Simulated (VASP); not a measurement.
A run of VASP 6.6.1:

Contents of POSCAR:

```
NiO2
1.0
    0.0000000000      3.5843072603      3.5843072603
    3.5843072603      0.0000000000      3.5843072603
    3.5843072603      3.5843072603      0.0000000000
Ni O
2 4
Direct
    0.5000000000      0.5000000000      0.5000000000
    0.7500000000      0.7500000000      0.7500000000
    0.6250000000      0.6250000000      0.6250000000
    0.1250000000      0.6250000000      0.6250000000
    0.6250000000      0.6250000000      0.1250000000
    0.6250000000      0.1250000000      0.6250000000
```

The input INCAR.step1:

```
PREC = Accurate
ENCUT = 770
ISMEAR = 0
SIGMA = 0.1
LREAL = F
LASPH = T
NELM = 200
ISPIN = 2
MAGMOM = 2 2 0 0 0 0
LMAXMIX = 4
NBANDS = 43
GGA = PE
ALGO = Normal
EDIFF = 1E-5
LWAVE = T
LCHARG = F
GGA_COMPAT = F
```

INCAR.step2

```
PREC = Accurate
ENCUT = 770
EDIFF = 1E-6
ISMEAR = 0
SIGMA = 0.1
LREAL = F
LASPH = T
NELM = 200
ALGO = Normal
ISIF = 2
LWAVE = F
LCHARG = T
ISPIN = 2
MAGMOM = 2 2 0 0 0 0
LORBIT = 11
LMAXMIX = 4
METAGGA = R2SCAN
LMIXTAU = T
LELF = T
LVHAR = T
NBANDS = 43
ISTART = 1
GGA_COMPAT = F
```

KPOINTS

```
regular mesh
0
Gamma
  4 4 4
```

Potentials or basis: VASP PAW PBE potentials, release 64 (Ni_sv_GW, O).

Launch:

```console
$ cat potpaw_PBE.64/Ni_sv_GW/POTCAR potpaw_PBE.64/O/POTCAR > POTCAR
$ cp INCAR.step1 INCAR
$ mpirun -np 1 vasp_std > vasp.out
$ cp INCAR.step2 INCAR
$ mpirun -np 1 vasp_std > vasp.out
```

Hardware: 1 thread of Intel(R) Xeon(R) Platinum 8375C CPU @ 2.90GHz (Ice Lake), on a shared host.

**Question.** How long does it take, and how much memory?

**Answer.** It took 7.7 min on 1 thread of Intel(R) Xeon(R) Platinum 8375C CPU @ 2.90GHz (Ice Lake), with other jobs on the host, peak memory 0.51 GiB. Counts: k points 8.
